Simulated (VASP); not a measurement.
# Rb (P6_3/mmc) in VASP: further runs, part 2 of 2

VASP 6.6.1.

**4. Relaxation of cell and atoms, PBEsol, target pressure 20 GPa, at which the enthalpy is minimised**

This run uses another cell than the first one, of 33.93 Å³/atom.

INCAR reads:

```
SYSTEM = Rb
PREC = Accurate
ENCUT = 600
EDIFF = 1E-6
ISMEAR = 0
SIGMA = 0.1
LREAL = .False.
LASPH = .True.
NELM = 60
ALGO = Fast
ISIF = 3
LWAVE = .False.
LCHARG = .False.
GGA = PS
IBRION = 2
NSW = 70
EDIFFG = -0.008
PSTRESS = 200.0
```

KPOINTS reads:

```
regular mesh
0
Gamma
  12 12 4
  0 0 0
```

POSCAR reads:

```
Rb
1.0
    3.6274908743      0.0000000000      0.0000000000
   -1.8137454371      3.1414992492      0.0000000000
    0.0000000000      0.0000000000     11.9079804656
Rb
4
Direct
    0.0000000000      0.0000000000      0.0000000000
    0.3333333333      0.6666666667      0.7500000000
    0.0000000000      0.0000000000      0.5000000000
    0.6666666667      0.3333333333      0.2500000000
```

Potentials or basis: VASP PAW PBE potentials, release 64 (Rb_sv).

The run is started by

```bash
$ cat potpaw_PBE.64/Rb_sv/POTCAR > POTCAR
$ mpirun -np 1 vasp_std > vasp.out
```

OUTCAR:

```text
SYSTEM = Rb
   PREC = Accurate
   ENCUT = 600
   EDIFF = 1E-6
   ISMEAR = 0
   LREAL = .False.
   LASPH = .True.
   NELM = 60
   ISIF = 3
   GGA = PS
   IBRION = 2
   NSW = 70
   EDIFFG = -0.008
   PSTRESS = 200.0

 ion  position               nearest neighbor table
   1  0.000  0.000  0.000-   2 3.64   4 3.64   4 3.64   2 3.64   4 3.64   2 3.64   2 5.14   4 5.14
                             2 5.14   4 5.14   2 5.14   4 5.14
   2  0.333  0.667  0.750-   1 3.64   3 3.64   1 3.64   3 3.64   1 3.64   3 3.64   1 5.14   3 5.14
                             1 5.14   3 5.14   1 5.14   3 5.14
   3  0.000  0.000  0.500-   2 3.64   4 3.64   4 3.64   2 3.64   4 3.64   2 3.64   2 5.14   4 5.14
                             2 5.14   4 5.14   2 5.14   4 5.14
   4  0.667  0.333  0.250-   1 3.64   3 3.64   1 3.64   3 3.64   1 3.64   3 3.64   1 5.14   3 5.14
                             1 5.14   3 5.14   1 5.14   3 5.14

  LATTYP: Found a hexagonal cell.
 ALAT       =     3.6274908743
 C/A-ratio  =     3.2827044583

  Lattice vectors:

 A1 = (   3.6274908743,   0.0000000000,   0.0000000000)
 A2 = (  -1.8137454371,   3.1414992492,   0.0000000000)
 A3 = (   0.0000000000,   0.0000000000,  11.9079804656)

Analysis of symmetry for initial positions (statically):
=====================================================================
 Subroutine PRICEL returns:
 Original cell was already a primitive cell.

 Routine SETGRP: Setting up the symmetry group for a
 hexagonal supercell.

 Subroutine GETGRP returns: Found 24 space group operations
 (whereof 12 operations were pure point group operations)
 out of a pool of 24 trial point group operations.

The static configuration has the point symmetry D_3d.
 The point group associated with its full space group is D_6h.

Analysis of symmetry for dynamics (positions and initial velocities):
=====================================================================
 Subroutine PRICEL returns:
 Original cell was already a primitive cell.

 Routine SETGRP: Setting up the symmetry group for a
 hexagonal supercell.

 Subroutine GETGRP returns: Found 24 space group operations
 (whereof 12 operations were pure point group operations)
 out of a pool of 24 trial point group operations.

The dynamic configuration has the point symmetry D_3d.
 The point group associated with its full space group is D_6h.

 Subroutine INISYM returns: Found 24 space group operations
[... 109 lines left out ...]
   POTIM  = 0.5000    time-step for ionic-motion
   TEBEG  =    0.0;   TEEND  =   0.0 temperature during run
   PSTRESS=  200.0 pullay stress
   NELECT =      36.0000    total number of electrons
   NUPDOWN=      -1.0000    fix difference up-down
   EMIN   =  10.00;   EMAX   =-10.00  energy-range for DOS
   EFERMI =   0.00;   METHOD = LEGACY
   ISMEAR =     0;   SIGMA  =   0.10  broadening in eV -4-tet -1-fermi 0-gaus
   EFERMI_NEDOS =   21; number of points for ismear=-14 and -15
   IALGO  =     68    algorithm
   IMIX   =      4    mixing-type and parameters
     AMIX     =   0.40;   BMIX     =  1.00
     AMIX_MAG =   1.60;   BMIX_MAG =  1.00
  volume/ion in A,a.u.               =      33.93       228.94
  Fermi-wavevector in a.u.,A,eV,Ry     =   1.051918  1.987837 15.055273  1.106531
  Thomas-Fermi vector in A             =   2.186980
   LORBIT       =      0    0 simple, 1 ext, 2 COOP (PROOUT), +10 PAW based schemes
   GGA     = PS    functional components
   LHFCALC =     F    Hartree Fock is set to
   AEXX    =    0.0000 exact exchange contribution
   IVDW    =     0    specifies the selected vdW correction
   LEPSILON=     F    determine dielectric tensor
   LRPA    =     F    only Hartree local field effects (RPA)
 conjugate gradient relaxation of ions
 non-spin polarized calculation
 RMM-DIIS sequential band-by-band and
 Gauss-broadening in eV      SIGMA  =   0.10
  energy-cutoff  :      600.00
  volume of cell :      135.70
 maximum number of plane-waves:      4566
 NGX is ok and might be reduce to    30

--------------------------------------- Ionic step        1  -------------------------------------------

 number of electron      36.0000000 magnetization

 Free energy of the ion-electron system (eV)
  ---------------------------------------------------
  ext. energy  EPLUGINS =         0.00000000
  ---------------------------------------------------
  free energy    TOTEN  =         0.17847836 eV

  energy without entropy =        0.20054723  energy(sigma->0) =        0.18951280

 E-fermi :   3.5363     XC(G=0):  -8.7124

 val. band max:        3.5229034857   @ k =   0.5000  -0.0000   0.2500
 cond. band min:       3.5396198344   @ k =   0.3333   0.1667   0.0000
 fundamental gap:      0.0167163487
 Fermi energy:         3.5362517738

 k-point     1 :       0.0000    0.0000    0.0000
  band No.  band energies     occupation
      1     -25.6929      2.00000
      2     -25.5828      2.00000
      3     -25.5633      2.00000
      4     -25.4484      2.00000
      5     -10.6812      2.00000
      6      -9.9109      2.00000
[... 910 lines left out ...]
--------------------------------------- Ionic step        9  -------------------------------------------

 number of electron      35.9999999 magnetization

 Free energy of the ion-electron system (eV)
  ---------------------------------------------------
  ext. energy  EPLUGINS =         0.00000000
  ---------------------------------------------------
  free energy    TOTEN  =         3.04298038 eV

  energy without entropy =        3.07079224  energy(sigma->0) =        3.05688631

 E-fermi :   4.9552     XC(G=0):  -9.7447

 val. band max:        4.9370169818   @ k =   0.2500  -0.0000   0.0000
 cond. band min:       4.9589227151   @ k =   0.4167   0.0833   0.2500
 fundamental gap:      0.0219057333
 Fermi energy:         4.9552471501

 k-point     1 :       0.0000    0.0000    0.0000
  band No.  band energies     occupation
      1     -24.8723      2.00000
      2     -24.6422      2.00000
      3     -24.5807      2.00000
      4     -24.3286      2.00000
      5     -10.2989      2.00000
      6      -9.0224      2.00000
[... 626 lines left out ...]
  energy  without entropy=        3.0707922402  energy(sigma->0) =        3.05688631

  enthalpy is  TOTEN    =        16.3358908386 eV   P V=       13.2929104551

 reached required accuracy - stopping structural energy minimisation
```

CONTCAR:

```text
Rb
   1.00000000000000
     3.3431901994739515    0.0000000000697729   -0.0000000000000000
    -1.6715950996304689    2.8952876425929577    0.0000000000000000
    -0.0000000000000000   -0.0000000000000000   11.0013976880837436
  Rb
     4
Direct
     0.0000000000000000    0.0000000000000000    0.0000000000000000
     0.3333333332999970    0.6666666667000030    0.7500000000000000
     0.0000000000000000    0.0000000000000000    0.5000000000000000
     0.6666666667000030    0.3333333332999970    0.2500000000000000

  0.00000000E+00  0.00000000E+00  0.00000000E+00
  0.00000000E+00  0.00000000E+00  0.00000000E+00
  0.00000000E+00  0.00000000E+00  0.00000000E+00
  0.00000000E+00  0.00000000E+00  0.00000000E+00
```

It took 32 min on 1 thread of Intel Xeon 6975P-C (Granite Rapids), shared host; peak memory 0.4 GiB.

What came out:

```
Free energy                                                : 3.0430 eV
Relaxed volume                                             : 26.62 Å³/atom
Relaxed cell                                               : a = 3.343 Å, b = 3.343 Å, c = 11.001 Å, α = 90.00°, β = 90.00°, γ = 120.00°
Space group after relaxing (to 0.1 Å)                      : P6_3/mmc (No. 194)
Energy change on relaxing (the run minimises the enthalpy) : +716.1 meV/atom
Ionic steps                                                : 9
Pressure after relaxing                                    : 20.0 GPa
Band gap on the k mesh                                     : zero (bands 18 and 19 overlap by 1.24 eV)
```

The path:
| step | energy change (eV) | largest force (eV/Å) | pressure (GPa) | volume (Å³) |
| --- | --- | --- | --- | --- |
| 1 | 0.0000 | 0.0000 | 12.17 | 135.70 |
| 2 | 2.9651 | 0.0000 | 20.26 | 105.69 |
| 3 | 2.8782 | 0.0000 | 20.01 | 106.38 |
| 4 | 2.8109 | 0.0000 | 19.80 | 106.92 |
| 5 | 2.8123 | 0.0000 | 19.83 | 106.91 |
| 6 | 2.8165 | 0.0000 | 19.84 | 106.87 |
| 7 | 2.8212 | 0.0000 | 19.86 | 106.84 |
| 8 | 2.8356 | 0.0000 | 19.91 | 106.72 |
| 9 | 2.8645 | 0.0000 | 20.00 | 106.49 |

Final structure:
```xyz
4
Lattice="3.3432 0.0000 0.0000 -1.6716 2.8953 0.0000 0.0000 0.0000 11.0014" Properties=species:S:1:pos:R:3 pbc="T T T"
Rb    0.0000    0.0000    0.0000
Rb    0.0000    1.9302    8.2510
Rb    0.0000    0.0000    5.5007
Rb    1.6716    0.9651    2.7503
```

Caveat: the cell is relaxed towards a set pressure, so the run minimises the enthalpy, not the energy; the volume moved by over 15 % at a fixed basis, so the end points are rough; the PAW data sets were made with another functional, which shifts forces and pressure a little.

**5. Relaxation of cell and atoms, PBEsol, target pressure 10 GPa, at which the enthalpy is minimised**

This run uses another cell than the first one, of 43.85 Å³/atom.

INCAR reads:

```
PREC = Accurate
ENCUT = 600
EDIFF = 1E-7
ISMEAR = 0
SIGMA = 0.1
LREAL = F
LASPH = T
NELM = 60
ALGO = Fast
ISIF = 3
LWAVE = F
LCHARG = F
GGA = PS
IBRION = 2
NSW = 70
EDIFFG = -0.008
PSTRESS = 100.0
```

KPOINTS reads:

```
Automatic mesh
0
Gamma
  12 12 4
```

POSCAR reads:

```
Rb
1.0
    3.9662088779      0.0000000000      0.0000000000
   -1.9831044389      3.4348376450      0.0000000000
    0.0000000000      0.0000000000     12.8746024467
Rb
4
Direct
    0.0000000000      0.0000000000      0.0000000000
    0.3333333333      0.6666666667      0.7500000000
    0.0000000000      0.0000000000      0.5000000000
    0.6666666667      0.3333333333      0.2500000000
```

Potentials or basis: VASP PAW PBE potentials, release 64 (Rb_sv).

The run is started by

```bash
$ cat potpaw_PBE.64/Rb_sv/POTCAR > POTCAR
$ mpirun -np 1 vasp_std > vasp.out
```

OUTCAR:

```text
PREC = Accurate
   ENCUT = 600
   EDIFF = 1E-7
   ISMEAR = 0
   LREAL = F
   LASPH = T
   NELM = 60
   ISIF = 3
   GGA = PS
   IBRION = 2
   NSW = 70
   EDIFFG = -0.008
   PSTRESS = 100.0

 ion  position               nearest neighbor table
   1  0.000  0.000  0.000-   2 3.95   4 3.95   2 3.95   4 3.95   4 3.95   2 3.95   4 5.60   2 5.60
                             2 5.60   4 5.60   2 5.60   4 5.60
   2  0.333  0.667  0.750-   1 3.95   3 3.95   1 3.95   3 3.95   1 3.95   3 3.95   1 5.60   3 5.60
                             1 5.60   3 5.60   1 5.60   3 5.60
   3  0.000  0.000  0.500-   2 3.95   4 3.95   2 3.95   4 3.95   4 3.95   2 3.95   4 5.60   2 5.60
                             2 5.60   4 5.60   2 5.60   4 5.60
   4  0.667  0.333  0.250-   1 3.95   3 3.95   1 3.95   3 3.95   1 3.95   3 3.95   1 5.60   3 5.60
                             1 5.60   3 5.60   1 5.60   3 5.60

  LATTYP: Found a hexagonal cell.
 ALAT       =     3.9662088779
 C/A-ratio  =     3.2460727216
[... 476 lines left out ...]
  free energy    TOTEN  =        -0.62634270 eV

  energy without entropy =       -0.60484496  energy(sigma->0) =       -0.61559383

 E-fermi :   3.1141     XC(G=0):  -8.3840

 val. band max:        3.1009756283   @ k =   0.3333   0.1667   0.2500
 cond. band min:       3.1188092461   @ k =   0.1667   0.0000   0.5000
 fundamental gap:      0.0178336178
 Fermi energy:         3.1141269377

 k-point     1 :       0.0000    0.0000    0.0000
  band No.  band energies     occupation
      1     -25.9828      2.00000
      2     -25.8997      2.00000
      3     -25.8892      2.00000
      4     -25.8034      2.00000
      5     -10.8341      2.00000
      6     -10.1973      2.00000
[... 589 lines left out ...]
     21       4.2525      0.00000
     22       4.5609      0.00000

 [... further k-points ...]

------------------------ aborting loop because EDIFF is reached ----------------------------------------

  FORCE on cell =-STRESS in cart. coord.  units (eV):
  Direction    XX          YY          ZZ          XY          YZ          ZX
  --------------------------------------------------------------------------------------
  -------------------------------------------------------------------------------------
  Total        9.1677709      9.1677709      9.1662736      0.0000000     -0.0000000     -0.0000000
  in kB       99.6735859     99.6735859     99.6573066      0.0000000     -0.0000000     -0.0000000
  external PRESSURE =      -0.3318405 kB  Pullay stress =     100.0000000 kB
[... 23 lines left out ...]
  energy  without entropy=       -0.6048449577  energy(sigma->0) =       -0.61559383

  enthalpy is  TOTEN    =         8.5714511100 eV   P V=        9.1977938109

 reached required accuracy - stopping structural energy minimisation
```

CONTCAR:

```text
Rb
   1.00000000000000
     3.7234770680719560    0.0000000000685123   -0.0000000000000000
    -1.8617385339297046    3.2246257314017885   -0.0000000000000000
     0.0000000000000000    0.0000000000000000   12.2734385740332463
  Rb
     4
Direct
     0.0000000000000000    0.0000000000000000    0.0000000000000000
     0.3333333332999970    0.6666666667000030    0.7500000000000000
     0.0000000000000000    0.0000000000000000    0.5000000000000000
     0.6666666667000030    0.3333333332999970    0.2500000000000000

  0.00000000E+00  0.00000000E+00  0.00000000E+00
  0.00000000E+00  0.00000000E+00  0.00000000E+00
  0.00000000E+00  0.00000000E+00  0.00000000E+00
  0.00000000E+00  0.00000000E+00  0.00000000E+00
```

Wall time 40 min (1 thread of Intel Xeon 6975P-C (Granite Rapids), shared host); peak memory 0.47 GiB.

Results:

```
Free energy                                                : -0.6263 eV
Relaxed volume                                             : 36.84 Å³/atom
Relaxed cell                                               : a = 3.723 Å, b = 3.723 Å, c = 12.273 Å, α = 90.00°, β = 90.00°, γ = 120.00°
Space group after relaxing (to 0.1 Å)                      : P6_3/mmc (No. 194)
Energy change on relaxing (the run minimises the enthalpy) : +347.2 meV/atom
Ionic steps                                                : 8
Pressure after relaxing                                    : 10.0 GPa
Band gap on the k mesh                                     : zero (bands 18 and 19 overlap by 2.27 eV)
```

The path:
| step | energy change (eV) | largest force (eV/Å) | pressure (GPa) | volume (Å³) |
| --- | --- | --- | --- | --- |
| 1 | 0.0000 | 0.0000 | 6.29 | 175.39 |
| 2 | 1.1780 | 0.0000 | 9.37 | 150.88 |
| 3 | 1.3869 | 0.0000 | 9.95 | 147.41 |
| 4 | 1.4197 | 0.0000 | 10.04 | 146.88 |
| 5 | 1.4198 | 0.0000 | 10.05 | 146.88 |
| 6 | 1.4207 | 0.0000 | 10.06 | 146.85 |
| 7 | 1.4211 | 0.0000 | 10.06 | 146.85 |
| 8 | 1.3887 | 0.0000 | 9.97 | 147.36 |

Final structure:
```
Rb
1.0
     3.72348    0.00000    0.00000
    -1.86174    3.22463    0.00000
     0.00000    0.00000   12.27344
Rb
4
Direct
  0.00000 0.00000 0.00000
  0.33333 0.66667 0.75000
  0.00000 0.00000 0.50000
  0.66667 0.33333 0.25000
```

Levels at points of the mesh, in eV from the Fermi level:
```tsv
k point	band 16	band 17	band 18	band 19	band 20	band 21
(0.00, 0.00, 0.00)	-12.54	-3.04	-1.53	-1.53	-0.37	2.46
(0.50, 0.00, 0.00)	-12.71	-0.52	-0.44	0.14	0.39	1.23
(0.00, 0.00, 0.50)	-12.56	-2.59	-2.59	-0.62	-0.62	2.31
(0.50, 0.00, 0.50)	-12.75	-0.22	-0.22	-0.07	-0.07	0.95
```

Caveat: the cell is relaxed towards a set pressure, so the run minimises the enthalpy, not the energy; the volume moved by over 15 % at a fixed basis, so the end points are rough; the PAW data sets were made with another functional, which shifts forces and pressure a little.

**6. The runs side by side**

| task | cell | cutoff (eV) | gap on the mesh (eV) | pressure (GPa) |
| --- | --- | --- | --- | --- |
| single point | a = 4.423, b = 4.423, c = 14.370 Å, angles 90.0, 90.0, 120.0°, 4 atoms | 520 | none | 2.0 |
| relaxation of cell and atoms | relaxed to 40 GPa from a = 3.250, b = 3.250, c = 10.691 Å, angles 90.0, 90.0, 120.0°, 4 atoms | 600 | - | 40.0 |
| relaxation of cell and atoms | relaxed to 20 GPa from a = 3.627, b = 3.627, c = 11.908 Å, angles 90.0, 90.0, 120.0°, 4 atoms | 600 | none | 20.0 |
| relaxation of cell and atoms | relaxed to 10 GPa from a = 3.966, b = 3.966, c = 12.875 Å, angles 90.0, 90.0, 120.0°, 4 atoms | 600 | none | 10.0 |

Alike in all rows: level PBEsol; potentials or basis VASP PAW PBE potentials, release 64 (Rb_sv); no spin polarisation; k mesh 12 × 12 × 4; smearing gaussian 0.1 eV.

Caveats: the PAW data sets were made with another functional, which shifts forces and pressure a little; the cell is relaxed towards a set pressure, so the run minimises the enthalpy, not the energy (at least some runs); the volume moved by over 15 % at a fixed basis, so the end points are rough (at least some runs); the highest band is partly filled, so the run has too few bands (at least some runs).

Total energies depend on the potentials used, so only differences within one code and one set of settings carry meaning.

The gap in the log of VASP goes by the Fermi energy; the results here count the filled bands.